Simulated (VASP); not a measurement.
Here is a VASP 6.6.1 calculation.

File POSCAR:

```
Si3N4
1.0
   -3.2451927048      3.2451927048      3.2451927048
    3.2451927048     -3.2451927048      3.2451927048
    3.2451927048      3.2451927048     -3.2451927048
Si N
6 8
Direct
    0.3750000000      0.2500000000      0.6250000000
    0.6250000000      0.3750000000      0.2500000000
    0.8750000000      0.1250000000      0.7500000000
    0.2500000000      0.6250000000      0.3750000000
    0.7500000000      0.8750000000      0.1250000000
    0.1250000000      0.7500000000      0.8750000000
    0.5000000000      0.0000000000      0.0627124369
    0.5627124369      0.5000000000      0.0000000000
    0.9372875631      0.9372875631      0.9372875631
    0.0000000000      0.5627124369      0.5000000000
    0.4372875631      0.4372875631      0.4372875631
    0.0000000000      0.0627124369      0.5000000000
    0.5000000000      0.0000000000      0.5627124369
    0.0627124369      0.5000000000      0.0000000000
```

INCAR.step1

```
ALGO = Normal
EDIFF = 1E-4
ENCUT = 600
GGA = PE
ISMEAR = -1
LASPH = T
LCHARG = F
LREAL = F
LWAVE = T
NELM = 60
PREC = Accurate
SIGMA = 0.02
```

File INCAR.step2:

```
ALGO = Normal
EDIFF = 1E-6
EDIFFG = -0.005
ENCUT = 600
IBRION = 2
ISIF = 3
ISMEAR = -1
ISTART = 1
LASPH = T
LCHARG = F
LMIXTAU = T
LREAL = F
LWAVE = F
METAGGA = R2SCAN
NELM = 60
NSW = 80
PREC = Accurate
SIGMA = 0.02
```

The input KPOINTS:

```
k-points
0
Gamma
  6 6 6
```

Potentials or basis: VASP PAW PBE potentials, release 64 (Si, N).

Launch:

```bash
$ cat potpaw_PBE.64/Si/POTCAR potpaw_PBE.64/N/POTCAR > POTCAR
$ cp INCAR.step1 INCAR
$ mpirun -np 1 vasp_std > vasp.out
$ cp INCAR.step2 INCAR
$ mpirun -np 1 vasp_std > vasp.out
```

What does it give for the relaxed volume?

9.55 Å³/atom.

Estimate the relaxed cell.

a = 5.580 Å, b = 5.580 Å, c = 5.580 Å, α = 109.47°, β = 109.47°, γ = 109.47°.

Estimate the band gap on the k mesh.

4.75 eV (least direct gap 4.93 eV).

What does it give for the space group after relaxing (to 0.1 Å)?

I-43d (No. 220).

Final structure:
```
Si N
1.0
    -3.22152    3.22152    3.22152
     3.22152   -3.22152    3.22152
     3.22152    3.22152   -3.22152
Si N
6 8
Direct
  0.37500 0.25000 0.62500
  0.62500 0.37500 0.25000
  0.87500 0.12500 0.75000
  0.25000 0.62500 0.37500
  0.75000 0.87500 0.12500
  0.12500 0.75000 0.87500
  0.50000 0.00000 0.06271
  0.56271 0.50000 0.00000
  0.93729 0.93729 0.93729
  0.00000 0.56271 0.50000
  0.43729 0.43729 0.43729
  0.00000 0.06271 0.50000
  0.50000 0.00000 0.56271
  0.06271 0.50000 0.00000
```

Caveat: the PAW data sets were made with another functional, which shifts forces and pressure a little. A k mesh can miss the band edges.

Time and hardware: the r2SCAN cell relaxation behind this (14 atoms in its input) took 53 min (wall time) on one MPI rank of Intel Xeon Platinum 8175M (Skylake/Cascade Lake). The host was shared, so the time is rough.
